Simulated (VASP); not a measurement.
# CrCo2 (P4/nmm) in VASP: notebook

CrCo2 is run at these levels: PBE; tasks: single point, relaxation of cell and atoms.

All numbers are computed with VASP 6.6.1; they aren't measurements. Logs are shortened: lines on timing, memory, paths and dates and some standing lists are left out, and cuts for length are marked.

### Step 1. The cell of the first run

Symmetry: P4/nmm, No. 129, tetragonal system. The conventional cell has a = 3.477 Å, b = 3.477 Å, c = 5.595 Å, α = 90.00°, β = 90.00°, γ = 90.00°. Within 2.8 Å of Cr (site symmetry 4mm) lie 9 Co at 2.12 to 2.51 Å. Within 3.2 Å of Co (site symmetry -4m2) lie 8 Co at 2.41 to 2.46 Å and 4 Cr at 2.51 Å. Co (site symmetry 4mm) has 5 Cr at 2.12 to 2.46 Å and 4 Co at 2.41 Å within 2.8 Å.

### Step 2. Single point, PBE

Input file INCAR:

```
ALGO = Fast
EDIFF = 1E-7
ENCUT = 520
GGA = PE
ISIF = 2
ISMEAR = 0
LASPH = True
LCHARG = True
LELF = True
LREAL = False
LVHAR = True
LWAVE = False
NBANDS = 39
NELM = 80
PREC = Accurate
SIGMA = 0.1
```

Input file KPOINTS:

```
k-points
0
Gamma
  6 6 4
```

Input file POSCAR:

```
CrCo2
1.0
    3.4769298417      0.0000000000      0.0000000000
    0.0000000000      3.4769298417      0.0000000000
    0.0000000000      0.0000000000      5.5952283310
Cr Co
2 4
Direct
    0.0000000000      0.5000000000      0.6771919259
    0.5000000000      0.0000000000      0.3228080741
    0.0000000000      0.0000000000      0.0000000000
    0.5000000000      0.5000000000      0.0000000000
    0.0000000000      0.5000000000      0.2974635148
    0.5000000000      0.0000000000      0.7025364852
```

Potentials or basis: VASP PAW PBE potentials, release 64 (Cr_pv, Co).

Run with:

```
$ cat potpaw_PBE.64/Cr_pv/POTCAR potpaw_PBE.64/Co/POTCAR > POTCAR
$ mpirun -np 1 vasp_std > vasp.out
```

OUTCAR:

```text
EDIFF = 1E-7
   ENCUT = 520
   GGA = PE
   ISIF = 2
   ISMEAR = 0
   LASPH = True
   LREAL = False
   NELM = 80
   PREC = Accurate

 ion  position               nearest neighbor table
   1  0.000  0.500  0.677-   5 2.12   6 2.46   6 2.46   6 2.46   6 2.46   3 2.51   4 2.51   4 2.51
                             3 2.51   2 3.16   2 3.16   2 3.16   2 3.16
   2  0.500  0.000  0.323-   6 2.12   5 2.46   5 2.46   5 2.46   5 2.46   3 2.51   3 2.51   4 2.51
                             4 2.51   1 3.16   1 3.16   1 3.16   1 3.16
   3  0.000  0.000  0.000-   5 2.41   6 2.41   5 2.41   6 2.41   4 2.46   4 2.46   4 2.46   4 2.46
                             2 2.51   1 2.51   2 2.51   1 2.51
   4  0.500  0.500  0.000-   5 2.41   6 2.41   6 2.41   5 2.41   3 2.46   3 2.46   3 2.46   3 2.46
                             1 2.51   2 2.51   2 2.51   1 2.51
   5  0.000  0.500  0.297-   1 2.12   3 2.41   4 2.41   3 2.41   4 2.41   2 2.46   2 2.46   2 2.46
                             2 2.46
   6  0.500  0.000  0.703-   2 2.12   3 2.41   4 2.41   4 2.41   3 2.41   1 2.46   1 2.46   1 2.46
                             1 2.46

  LATTYP: Found a simple tetragonal cell.
 ALAT       =     3.4769298417
 C/A-ratio  =     1.6092439554

  Lattice vectors:

 A1 = (   3.4769298417,   0.0000000000,   0.0000000000)
 A2 = (   0.0000000000,   3.4769298417,   0.0000000000)
 A3 = (   0.0000000000,   0.0000000000,   5.5952283310)

Analysis of symmetry for initial positions (statically):
=====================================================================
 Subroutine PRICEL returns:
 Original cell was already a primitive cell.

 Routine SETGRP: Setting up the symmetry group for a
 simple tetragonal supercell.

 Subroutine GETGRP returns: Found 16 space group operations
 (whereof  8 operations were pure point group operations)
 out of a pool of 16 trial point group operations.

The static configuration has the point symmetry D_2d.
 The point group associated with its full space group is D_4h.

Analysis of symmetry for dynamics (positions and initial velocities):
=====================================================================
 Subroutine PRICEL returns:
 Original cell was already a primitive cell.

 Routine SETGRP: Setting up the symmetry group for a
 simple tetragonal supercell.

 Subroutine GETGRP returns: Found 16 space group operations
 (whereof  8 operations were pure point group operations)
 out of a pool of 16 trial point group operations.

The dynamic configuration has the point symmetry D_2d.
 The point group associated with its full space group is D_4h.

 Subroutine INISYM returns: Found 16 space group operations
 (whereof  8 operations are pure point group operations),
 and found     1 'primitive' translations

----------------------------------------------------------------------------------------

                                     Primitive cell

  volume of cell :      67.6409

  direct lattice vectors                    reciprocal lattice vectors
     3.476929842  0.000000000  0.000000000     0.287610060  0.000000000  0.000000000
     0.000000000  3.476929842  0.000000000     0.000000000  0.287610060  0.000000000
     0.000000000  0.000000000  5.595228331     0.000000000  0.000000000  0.178723716

  length of vectors
     3.476929842  3.476929842  5.595228331     0.287610060  0.287610060  0.178723716

  position of ions in fractional coordinates (direct lattice)
     0.000000000  0.500000000  0.677191926
     0.500000000  0.000000000  0.322808074
     0.000000000  0.000000000  0.000000000
     0.500000000  0.500000000  0.000000000
     0.000000000  0.500000000  0.297463515
     0.500000000  0.000000000  0.702536485

  ion indices of the primitive-cell ions
   primitive index   ion index
                 1           1
                 2           2
                 3           3
                 4           4
                 5           5
                 6           6

----------------------------------------------------------------------------------------

 KPOINTS: k-points

Automatic generation of k-mesh.
 Grid dimensions read from file:
 generate k-points for:    6    6    4

 Generating k-lattice:

  Cartesian coordinates                     Fractional coordinates (reciprocal lattice)
     0.047935010  0.000000000  0.000000000     0.166666667  0.000000000  0.000000000
     0.000000000  0.047935010  0.000000000     0.000000000  0.166666667  0.000000000
     0.000000000  0.000000000  0.044680929     0.000000000  0.000000000  0.250000000

  Length of vectors
     0.047935010  0.047935010  0.044680929

  Shift w.r.t. Gamma in fractional coordinates (k-lattice)
     0.000000000  0.000000000  0.000000000

 Subroutine IBZKPT returns following result:
 ===========================================

 Found     30 irreducible k-points:

 Following reciprocal coordinates:
            Coordinates               Weight
  0.000000  0.000000  0.000000      1.000000
  0.166667  0.000000  0.000000      4.000000
  0.333333  0.000000  0.000000      4.000000
  0.500000  0.000000  0.000000      2.000000
  0.166667  0.166667  0.000000      4.000000
  0.333333  0.166667  0.000000      8.000000
[... 16 lines left out ...]
  0.333333  0.000000  0.500000      4.000000
  0.500000  0.000000  0.500000      2.000000
 [... further k-points ...]
   k-points           NKPTS =     30   k-points in BZ     NKDIM =     30   number of bands    NBANDS=     39
   number of dos      NEDOS =    301   number of ions     NIONS =      6
   total plane-waves  NPLWV =  32928
   dimension x,y,z NGX =    28 NGY =   28 NGZ =   42
   dimension x,y,z NGXF=    56 NGYF=   56 NGZF=   84
   ions per type =               2   4
   NGX,Y,Z   is equivalent  to a cutoff of  13.39, 13.39, 12.48 a.u.
   NGXF,Y,Z  is equivalent  to a cutoff of  26.78, 26.78, 24.96 a.u.
 SYSTEM =  unknown system
   PREC   = accura    normal or accurate (medium, high low for compatibility)
   ISTART =      0    job   : 0-new  1-cont  2-samecut
   ICHARG =      2    charge: 1-file 2-atom 10-const
   ISPIN  =      1    spin polarized calculation?
   LNONCOLLINEAR =      F non collinear calculations
   LSORBIT =      F    spin-orbit coupling
   LASPH  =      T    aspherical Exc in radial PAW
   ENCUT  =  520.0 eV  38.22 Ry    6.18 a.u.   6.46  6.46 10.40*2*pi/ulx,y,z
   NELM   =     80;   NELMIN=  2; NELMDL= -5     # of ELM steps
   EDIFF  = 0.1E-06   stopping-criterion for ELM
   LREAL  =      F    real-space projection
   EDIFFG = 0.1E-05   stopping-criterion for IOM
   NSW    =      0    number of steps for IOM
   IBRION =     -1    ionic relax: 0-MD 1-quasi-New 2-CG
   NFREE  =      0    steps in history (QN), initial steepest desc. (CG)
   ISIF   =      2    stress and relaxation
   ISYM   =      2    0-nonsym 1-usesym 2-fastsym
   POTIM  = 0.5000    time-step for ionic-motion
   TEBEG  =    0.0;   TEEND  =   0.0 temperature during run
   PSTRESS=    0.0 pullay stress
   NELECT =      60.0000    total number of electrons
   NUPDOWN=      -1.0000    fix difference up-down
   EMIN   =  10.00;   EMAX   =-10.00  energy-range for DOS
   EFERMI =   0.00;   METHOD = LEGACY
   ISMEAR =     0;   SIGMA  =   0.10  broadening in eV -4-tet -1-fermi 0-gaus
   EFERMI_NEDOS =   21; number of points for ismear=-14 and -15
   IALGO  =     68    algorithm
   IMIX   =      4    mixing-type and parameters
     AMIX     =   0.40;   BMIX     =  1.00
     AMIX_MAG =   1.60;   BMIX_MAG =  1.00
  volume/ion in A,a.u.               =      11.27        76.08
  Fermi-wavevector in a.u.,A,eV,Ry     =   1.572976  2.972493 33.664251  2.474253
  Thomas-Fermi vector in A             =   2.674329
   LORBIT       =      0    0 simple, 1 ext, 2 COOP (PROOUT), +10 PAW based schemes
   GGA     = PE    functional components
   LHFCALC =     F    Hartree Fock is set to
   AEXX    =    0.0000 exact exchange contribution
   IVDW    =     0    specifies the selected vdW correction
   LEPSILON=     F    determine dielectric tensor
   LRPA    =     F    only Hartree local field effects (RPA)
 non-spin polarized calculation
 RMM-DIIS sequential band-by-band and
 Gauss-broadening in eV      SIGMA  =   0.10
  energy-cutoff  :      520.00
  volume of cell :       67.64
 maximum number of plane-waves:      1853
 NGX is ok and might be reduce to    28
   NGX = 13   NGY = 13   NGZ = 21

 number of electron      59.9999976 magnetization

 Free energy of the ion-electron system (eV)
  ---------------------------------------------------
  ext. energy  EPLUGINS =         0.00000000
  ---------------------------------------------------
  free energy    TOTEN  =       -45.23923629 eV

  energy without entropy =      -45.18830739  energy(sigma->0) =      -45.21377184

 E-fermi :  10.2271     XC(G=0): -13.3463

 val. band max:       10.2261780938   @ k =   0.3333   0.3333   0.0000
 cond. band min:      10.2379271275   @ k =   0.3333   0.3333   0.2500
 fundamental gap:      0.0117490338
 Fermi energy:        10.2270721404

 k-point     1 :       0.0000    0.0000    0.0000
  band No.  band energies     occupation
      1     -33.0185      2.00000
      2     -33.0008      2.00000
      3     -33.0008      2.00000
      4     -32.9810      2.00000
      5     -32.9759      2.00000
      6     -32.9759      2.00000
[... 31 lines left out ...]
     38      13.7091      0.00000
     39      13.7096      0.00000

 k-point     2 :       0.1667    0.0000    0.0000
  band No.  band energies     occupation
      1     -33.0181      2.00000
      2     -33.0079      2.00000
      3     -32.9994      2.00000
      4     -32.9801      2.00000
      5     -32.9794      2.00000
      6     -32.9778      2.00000
[... 913 lines left out ...]
     38      11.4273      0.00000
     39      12.9469      0.00000

 k-point    24 :       0.5000    0.0000    0.5000
  band No.  band energies     occupation
      1     -33.0241      2.00000
      2     -33.0241      2.00000
      3     -32.9896      2.00000
      4     -32.9896      2.00000
      5     -32.9829      2.00000
      6     -32.9829      2.00000
[... 31 lines left out ...]
     38      11.2801      0.00000
     39      12.0102      0.00000

 [... further k-points ...]

------------------------ aborting loop because EDIFF is reached ----------------------------------------

  FORCE on cell =-STRESS in cart. coord.  units (eV):
  Direction    XX          YY          ZZ          XY          YZ          ZX
  --------------------------------------------------------------------------------------
  -------------------------------------------------------------------------------------
  Total       -0.3673982     -0.3673982     -0.1290785      0.0000000      0.0000000      0.0000000
  in kB       -8.7023776     -8.7023776     -3.0574185      0.0000000      0.0000000      0.0000000
  external PRESSURE =      -6.8207246 kB  Pullay stress =       0.0000000 kB

 VOLUME and BASIS-vectors are now :
 -----------------------------------------------------------------------------
  energy-cutoff  :      520.00
  volume of cell :       67.64
      direct lattice vectors                 reciprocal lattice vectors
     3.476929842  0.000000000  0.000000000     0.287610060  0.000000000  0.000000000
     0.000000000  3.476929842  0.000000000     0.000000000  0.287610060  0.000000000
     0.000000000  0.000000000  5.595228331     0.000000000  0.000000000  0.178723716

 POSITION                                       TOTAL-FORCE (eV/Angst)
 -----------------------------------------------------------------------------------
      0.00000      1.73846      3.78904         0.000000     -0.000000      0.054430
      1.73846      0.00000      1.80618        -0.000000      0.000000     -0.054430
      0.00000      0.00000      0.00000        -0.000000      0.000000     -0.000000
      1.73846      1.73846      0.00000        -0.000000      0.000000     -0.000000
      0.00000      1.73846      1.66438         0.000000      0.000000     -0.017243
      1.73846      0.00000      3.93085        -0.000000     -0.000000      0.017243
 -----------------------------------------------------------------------------------
    total drift:                                0.000000      0.000000      0.000000

  FREE ENERGIE OF THE ION-ELECTRON SYSTEM (eV)
  ---------------------------------------------------
  free  energy   TOTEN  =       -45.2392362899 eV

  energy  without entropy=      -45.1883073880  energy(sigma->0) =      -45.21377184
```

Run time: 63 s. Hardware: 1 thread of Intel Xeon 6975P-C (Granite Rapids), shared host; peak memory 0.22 GiB.

Results:

```
Free energy            : -45.2392 eV
Pressure               : -0.7 GPa
Largest force          : 0.054 eV/Å
Band gap on the k mesh : zero (bands 30 and 31 overlap by 0.94 eV)
```

Forces on the atoms (eV/Å):
```
Cr   0.000  0.000  0.054
Cr   0.000  0.000 -0.054
Co   0.000  0.000  0.000
Co   0.000  0.000  0.000
Co   0.000  0.000 -0.017
Co   0.000  0.000  0.017
```

Caveat: the run has no spin polarisation.

### Step 3. Relaxation of cell and atoms, PBE

This run uses another cell than the first one, of 9.80 Å³/atom.

Input file INCAR:

```
ALGO = Fast
EDIFF = 1E-6
EDIFFG = -0.04
ENCUT = 600
GGA = PE
IBRION = 2
ISIF = 3
ISMEAR = 0
LASPH = True
LCHARG = False
LREAL = False
LWAVE = False
NELM = 60
NSW = 90
PREC = Accurate
SIGMA = 0.1
```

KPOINTS is that of step 2.

Input file POSCAR:

```
CrCo2
1.0
    3.3778511849      0.0000000000      0.0000000000
    0.0000000000      3.3778511849      0.0000000000
    0.0000000000      0.0000000000      5.1539307533
Cr Co
2 4
Direct
    0.0000000000      0.5000000000      0.7000000000
    0.5000000000      0.0000000000      0.3000000000
    0.0000000000      0.0000000000      0.0000000000
    0.5000000000      0.5000000000      0.0000000000
    0.0000000000      0.5000000000      0.2700000000
    0.5000000000      0.0000000000      0.7300000000
```

Potentials or basis: VASP PAW PBE potentials, release 64 (Cr_pv, Co).

Run with:

```
$ cat potpaw_PBE.64/Cr_pv/POTCAR potpaw_PBE.64/Co/POTCAR > POTCAR
$ mpirun -np 1 vasp_std > vasp.out
```

OUTCAR:

```text
EDIFF = 1E-6
   EDIFFG = -0.04
   ENCUT = 600
   GGA = PE
   IBRION = 2
   ISIF = 3
   ISMEAR = 0
   LASPH = True
   LREAL = False
   NELM = 60
   NSW = 90
   PREC = Accurate

 ion  position               nearest neighbor table
   1  0.000  0.500  0.700-   5 2.22   4 2.29   3 2.29   3 2.29   4 2.29   6 2.39   6 2.39   6 2.39
                             6 2.39   5 2.94   2 3.16   2 3.16   2 3.16   2 3.16
   2  0.500  0.000  0.300-   6 2.22   4 2.29   3 2.29   4 2.29   3 2.29   5 2.39   5 2.39   5 2.39
                             5 2.39   6 2.94   1 3.16   1 3.16   1 3.16   1 3.16
   3  0.000  0.000  0.000-   5 2.19   6 2.19   5 2.19   6 2.19   1 2.29   1 2.29   2 2.29   2 2.29
                             4 2.39   4 2.39   4 2.39   4 2.39
   4  0.500  0.500  0.000-   5 2.19   6 2.19   6 2.19   5 2.19   2 2.29   1 2.29   1 2.29   2 2.29
                             3 2.39   3 2.39   3 2.39   3 2.39
   5  0.000  0.500  0.270-   3 2.19   4 2.19   3 2.19   4 2.19   1 2.22   2 2.39   2 2.39   2 2.39
                             2 2.39   1 2.94
   6  0.500  0.000  0.730-   3 2.19   4 2.19   4 2.19   3 2.19   2 2.22   1 2.39   1 2.39   1 2.39
                             1 2.39   2 2.94

  LATTYP: Found a simple tetragonal cell.
[... 1341 lines left out ...]
--------------------------------------- Ionic step       21  -------------------------------------------

 number of electron      59.9999983 magnetization

 Free energy of the ion-electron system (eV)
  ---------------------------------------------------
  ext. energy  EPLUGINS =         0.00000000
  ---------------------------------------------------
  free energy    TOTEN  =       -45.23476589 eV

  energy without entropy =      -45.18386339  energy(sigma->0) =      -45.20931464

 E-fermi :  10.2522     XC(G=0): -13.3576

 val. band max:       10.2424576254   @ k =   0.0000   0.0000   0.0000
 cond. band min:      10.2629708148   @ k =   0.3333   0.3333   0.2500
 fundamental gap:      0.0205131894
 Fermi energy:        10.2522180921

 k-point     1 :       0.0000    0.0000    0.0000
  band No.  band energies     occupation
      1     -32.9859      2.00000
      2     -32.9699      2.00000
      3     -32.9699      2.00000
      4     -32.9491      2.00000
      5     -32.9462      2.00000
      6     -32.9462      2.00000
[... 960 lines left out ...]
  FREE ENERGIE OF THE ION-ELECTRON SYSTEM (eV)
  ---------------------------------------------------
  free  energy   TOTEN  =       -45.2347658861 eV

  energy  without entropy=      -45.1838633914  energy(sigma->0) =      -45.20931464

 reached required accuracy - stopping structural energy minimisation
```

OSZICAR:

```text
N       E                     dE             d eps       ncg     rms          rms(c)
DAV:   1     0.628148484991E+03    0.62815E+03   -0.31841E+04  2184   0.252E+03
DAV:   2     0.255437702321E+01   -0.62559E+03   -0.61296E+03  2160   0.571E+02
DAV:   3    -0.465308346781E+02   -0.49085E+02   -0.46568E+02  2292   0.193E+02
DAV:   4    -0.501288997442E+02   -0.35981E+01   -0.34838E+01  3168   0.423E+01
[... 360 lines left out ...]
RMM:   6    -0.452347650475E+02    0.13352E-03   -0.30345E-04  2279   0.151E-01    0.484E-02
RMM:   7    -0.452347622592E+02    0.27883E-05   -0.15781E-04  2464   0.933E-02    0.249E-02
RMM:   8    -0.452347619194E+02    0.33977E-06   -0.93766E-05  2509   0.705E-02    0.111E-02
RMM:   9    -0.452347650562E+02   -0.31367E-05   -0.43716E-05  2692   0.322E-02    0.130E-02
RMM:  10    -0.452347658861E+02   -0.82989E-06   -0.94632E-06  2058   0.133E-02
  21 F= -.45234766E+02 E0= -.45209315E+02  d E =-.494073E-03
```

CONTCAR:

```text
CrCo2
   1.00000000000000
     3.4740281886413245   -0.0000000000000000    0.0000000000000000
     0.0000000000000000    3.4740281886413245    0.0000000000000000
    -0.0000000000000000   -0.0000000000000000    5.5933380642887434
  Cr              Co
     2     4
Direct
     0.0000000000000000    0.5000000000000000    0.6789275389507363
     0.5000000000000000    0.0000000000000000    0.3210724610492636
     0.0000000000000000    0.0000000000000000    0.0000000000000000
     0.5000000000000000    0.5000000000000000    0.0000000000000000
     0.0000000000000000    0.5000000000000000    0.2979406759606736
     0.5000000000000000    0.0000000000000000    0.7020593240393262

  0.00000000E+00  0.00000000E+00  0.00000000E+00
  0.00000000E+00  0.00000000E+00  0.00000000E+00
  0.00000000E+00  0.00000000E+00  0.00000000E+00
  0.00000000E+00  0.00000000E+00  0.00000000E+00
  0.00000000E+00  0.00000000E+00  0.00000000E+00
  0.00000000E+00  0.00000000E+00  0.00000000E+00
```

It took 13 min on 1 thread of Intel Xeon 6975P-C (Granite Rapids), shared host; peak memory 0.23 GiB.

Results:

* Free energy: -45.2348 eV
* Relaxed volume: 11.25 Å³/atom
* Relaxed cell: a = 3.474 Å, b = 3.474 Å, c = 5.593 Å, α = 90.00°, β = 90.00°, γ = 90.00°
* Space group after relaxing (to 0.1 Å): P4/nmm (No. 129)
* Pressure after relaxing: -0.1 GPa
* Largest force after relaxing: 0.030 eV/Å
* Band gap on the k mesh: zero (bands 30 and 31 overlap by 0.95 eV)

Forces in eV/Å, atoms in the order of the input:
```
Cr   0.000  0.000 -0.030
Cr   0.000  0.000  0.030
Co   0.000  0.000  0.000
Co   0.000  0.000  0.000
Co   0.000  0.000  0.024
Co   0.000  0.000 -0.024
```

Final structure:
```xyz
6
Lattice="3.4740 0.0000 0.0000 0.0000 3.4740 0.0000 0.0000 0.0000 5.5933" Properties=species:S:1:pos:R:3 pbc="T T T"
Cr    0.0000    1.7370    3.7975
Cr    1.7370    0.0000    1.7959
Co    0.0000    0.0000    0.0000
Co    1.7370    1.7370    0.0000
Co    0.0000    1.7370    1.6665
Co    1.7370    0.0000    3.9269
```

Levels at points of the mesh, in eV from the Fermi level:
```csv
k point,band 28,band 29,band 30,band 31,band 32,band 33
"(0.00, 0.00, 0.00)",-0.01,0.66,0.66,0.86,0.93,1.27
"(0.50, 0.00, 0.00)",-0.89,-0.38,-0.38,0.05,0.05,0.18
"(0.50, 0.50, 0.00)",-0.48,0.09,0.09,0.71,0.71,0.82
"(0.00, 0.00, 0.50)",0.11,0.31,0.31,0.65,0.65,0.66
"(0.50, 0.00, 0.50)",-0.67,-0.04,-0.04,0.12,0.12,0.23
"(0.50, 0.50, 0.50)",-0.86,-0.36,-0.36,-0.29,-0.29,0.70
```

Caveat: the run has no spin polarisation. Spin polarisation is off, so any magnetic state and its effect on volume and gap are missing.
